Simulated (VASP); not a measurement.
Crystal: Dy2H.

```
CELL_PARAMETERS angstrom
0.00000 3.87211 3.87211
3.87211 0.00000 3.87211
3.87211 3.87211 0.00000
ATOMIC_POSITIONS crystal
Dy 0.12500 0.12500 0.12500
Dy 0.62500 0.12500 0.12500
Dy 0.12500 0.12500 0.62500
Dy 0.12500 0.62500 0.12500
H 0.50000 0.50000 0.50000
H 0.75000 0.75000 0.75000
```

The cell was generated, and may not be a known phase.

```yaml
Program: VASP 6.6.1
Task: relaxation of cell and atoms
Functional: PBE
Potentials_or_basis: VASP PAW PBE potentials, release 64 (Dy_3, H), 4f in core
Cutoff: 500 eV
k_mesh: 4 × 4 × 4
Occupations: gaussian, width 0.2 eV
Spin: no spin polarisation
```

At the start: pressure 20.6 GPa; volume 19.35 Å³/atom.

Question: How do energy, volume and symmetry change on relaxing?

Answer: Over 5 steps the energy falls by 530.5 meV/atom and the volume is 31.55 Å³/atom (+63.0 %); space group Fd-3m (No. 227, to 0.1 Å) before and after.

The path:
| step | energy change (eV) | largest force (eV/Å) | pressure (GPa) | volume (Å³) |
| --- | --- | --- | --- | --- |
| 1 | 0.0000 | 0.0000 | 20.62 | 116.11 |
| 2 | -2.9638 | 0.0000 | 3.20 | 163.20 |
| 3 | -3.1554 | 0.0000 | 1.01 | 178.31 |
| 4 | -3.0525 | 0.0000 | -1.60 | 211.27 |
| 5 | -3.1828 | 0.0000 | -0.16 | 189.31 |

Final structure:
```
Dy H
1.0
     0.00000    4.55738    4.55738
     4.55738    0.00000    4.55738
     4.55738    4.55738    0.00000
Dy H
4 2
Cartesian
  1.1393 1.1393 1.1393
  1.1393 3.4180 3.4180
  3.4180 3.4180 1.1393
  3.4180 1.1393 3.4180
  4.5574 4.5574 4.5574
  6.8361 6.8361 6.8361
```

Caveat: the volume moved by over 15 % at a fixed basis, so the end points are rough; the highest band is partly filled, so the run has too few bands.

Run time: the PBE cell relaxation behind this (6 atoms in its input) needed 3.6 min of wall time on one MPI rank of Intel Xeon Platinum 8259CL (Skylake/Cascade Lake). Command: `mpirun -np 1 vasp_std > vasp.out`. The host was shared with other jobs, which can slow a run.
